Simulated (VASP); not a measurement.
A run of VASP 6.6.1 is set up as follows.

File INCAR:

```
SYSTEM = Hf8O15
ALGO = Normal
EDIFF = 1E-6
ENCUT = 520
GGA = PE
GGA_COMPAT = .False.
ISIF = 2
ISMEAR = -1
LASPH = .True.
LCHARG = .False.
LREAL = .False.
LWAVE = .False.
NBANDS = 102
NELM = 120
PREC = Accurate
SIGMA = 0.01
```

File KPOINTS:

```
Automatic mesh
0
Gamma
  1 1 1
  0.25 0.25 0.25
```

POSCAR

```
Hf8O15
1.0
   -0.8929106200      5.2124939800      5.2775973300
    4.2687115500      0.0000000000      5.2725637200
    5.1616221700      5.2124939800     -0.0050336100
Hf O
8 15
Direct
    0.4341566523      0.2664175748      0.0158193111
    0.9505343746      0.7612594162      0.5102613653
    0.0003370864      0.7824340215      0.9476780133
    0.5094772971      0.2683875646      0.4488942654
    0.0560013304      0.2326987617      0.4870302800
    0.5486028746      0.7454695915      0.9786194168
    0.4903812896      0.7150936633      0.5721321678
    0.9716032982      0.2288782126      0.0587913690
    0.1445076053      0.8345717114      0.6080087554
    0.5992604866      0.5460185784      0.2579243883
    0.0987723324      0.4196099991      0.1370896186
    0.6092802998      0.9082225441      0.6367832976
    0.3506766620      0.6635415211      0.9049501119
    0.8736036301      0.1387492430      0.4027746306
    0.3988266343      0.0781043453      0.3654470541
    0.8958943653      0.5857951065      0.8538079912
    0.2941443736      0.0341146091      0.0464896889
    0.8046828707      0.5364828432      0.5237086875
    0.0376926044      0.1281040471      0.8012418897
    0.2027982675      0.4688886278      0.4521133762
    0.6892606260      0.9704557530      0.9601129816
    0.4635563367      0.3820062922      0.6937767985
    0.9383169252      0.8895592839      0.1968579110
```

Potentials or basis: VASP PAW PBE potentials, release 64 (Hf_pv, O).

The run is started by

```sh
$ cat potpaw_PBE.64/Hf_pv/POTCAR potpaw_PBE.64/O/POTCAR > POTCAR
$ mpirun -np 1 vasp_std > vasp.out
```

**Question.** Estimate the pressure.

**Answer.** -3.4 GPa.

**Question.** What does it give for the largest force?

**Answer.** 2.165 eV/Å.

**Question.** What does it give for the band gap on the k mesh?

**Answer.** 1.08 eV.

Stress tensor (GPa, compression positive):
```
-4.27  0.07  0.57
 0.07 -1.42  0.42
 0.57  0.42 -4.59
```

Caveat: the k points lie up to 0.55 Å⁻¹ apart; spin-orbit coupling is left out, which moves the levels of the heavy elements.

Cost: the PBE single point behind this (23 atoms in its input) took 2.3 min of wall time on one MPI rank of Intel Xeon (Emerald Rapids). The host was shared, so the time is rough.
